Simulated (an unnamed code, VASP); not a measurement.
**Two plane-wave programs on GaAs**

```xyz
2
Lattice="0.0000 2.5901 3.3672 2.5901 0.0000 3.3672 2.5901 2.5901 0.0000" Properties=species:S:1:pos:R:3 pbc="T T T"
Ga    0.0000    0.0000    0.0000
As    3.8852    3.8852    5.0508
```

Alike in both runs: task single point; functional r2SCAN; k mesh 10 × 10 × 10; occupations gaussian, width 0.05 eV; no spin polarisation.

|  | VASP | unnamed code |
| --- | --- | --- |
| version | VASP 6.6.1 | unnamed code |
| potentials or method | VASP PAW PBE potentials, release 64 (Ga_d, As) | scalar-relativistic, plane waves, PAW |
| plane-wave cutoff (eV) | 520 | 500 |
| valence electrons in the cell | 18 | 28 |

VASP gave:

```
gap on the k mesh at the Fermi level (eV)                     : none
pressure (GPa)                                                : 0.4
traceless stress, the component that is largest in VASP (GPa) : -15.69
```

What did the unnamed code give for the same quantities?

gap on the k mesh at the Fermi level (eV): none; pressure (GPa): 0.3; traceless stress, the component that is largest in VASP (GPa): -15.76.

VASP's potentials were made for PBE, not for r2SCAN. A gap of «none» marks a metal or a gap that the smearing closes. With one functional, cell and mesh, what is left measures potentials, basis and numerics. VASP's potentials hold 18 valence electrons a cell and the unnamed code's 28, so a difference there can come from the potentials and not from the codes.

Run times:

|  | VASP | unnamed code |
| --- | --- | --- |
| wall time | not given | 14 s |
| run on | 1 core | 1 thread |
| processor | AMD EPYC 7R13 | Intel Xeon at 2.7 GHz |
| launch command | `mpirun -np 1 vasp_std > vasp.out` | `dft run input.yaml --threads 1 --pin off --max-ram 2560MiB --backend cpu --events-out ev --progress --plain --runs-dir out` |

Each run was timed once on a host shared with other jobs, which can slow it. A run may also have computed things that aren't shown. The unnamed code was a development build.
